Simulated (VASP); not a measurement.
A run of VASP 6.6.1 is set up as follows.

INCAR

```
SYSTEM = CsCl
  PREC = Accurate
  ENCUT = 500
  EDIFF = 1E-6
  ISMEAR = 0
  SIGMA = 0.02
  LREAL = .FALSE.
  LASPH = .TRUE.
  NELM = 200
  ALGO = Normal
  ISIF = 2
  LWAVE = .FALSE.
  LCHARG = .FALSE.
  MAGMOM = 0 0 0 0 0 0
  LORBIT = 11
  LSORBIT = .TRUE.
  GGA_COMPAT = .FALSE.
  LORBMOM = .TRUE.
  GGA = PE
  NBANDS = 28
```

Contents of KPOINTS:

```
Automatic mesh
0
G
  6 6 6
  0 0 0
```

Contents of POSCAR:

```
CsCl
1.0
    0.0000000000      3.2305534251      3.2305534251
    3.2305534251      0.0000000000      3.2305534251
    3.2305534251      3.2305534251      0.0000000000
Cs Cl
1 1
Direct
    0.0000000000      0.0000000000      0.0000000000
    0.5000000000      0.5000000000      0.5000000000
```

Potentials or basis: VASP PAW PBE potentials, release 64 (Cs_sv, Cl).

The run is started by

```sh
$ cat potpaw_PBE.64/Cs_sv/POTCAR potpaw_PBE.64/Cl/POTCAR > POTCAR
$ mpirun -np 1 vasp_ncl > vasp.out
```

Q: Estimate the pressure.

A: 6.8 GPa.

Q: What does it give for the net moment?

A: 0.00 μB per cell.

Moments on the atoms (μB; x, y, z):
```
Cs  0.00 0.00 0.00
Cl  0.00 0.00 0.00
```

Caveat: the cell stands under pressure.

Time and hardware: the PBE single point with spin-orbit coupling behind this (2 atoms in its input) took 90 s (wall time) on one MPI rank of Intel Xeon Platinum 8488C (Sapphire Rapids). The host was shared with other jobs.
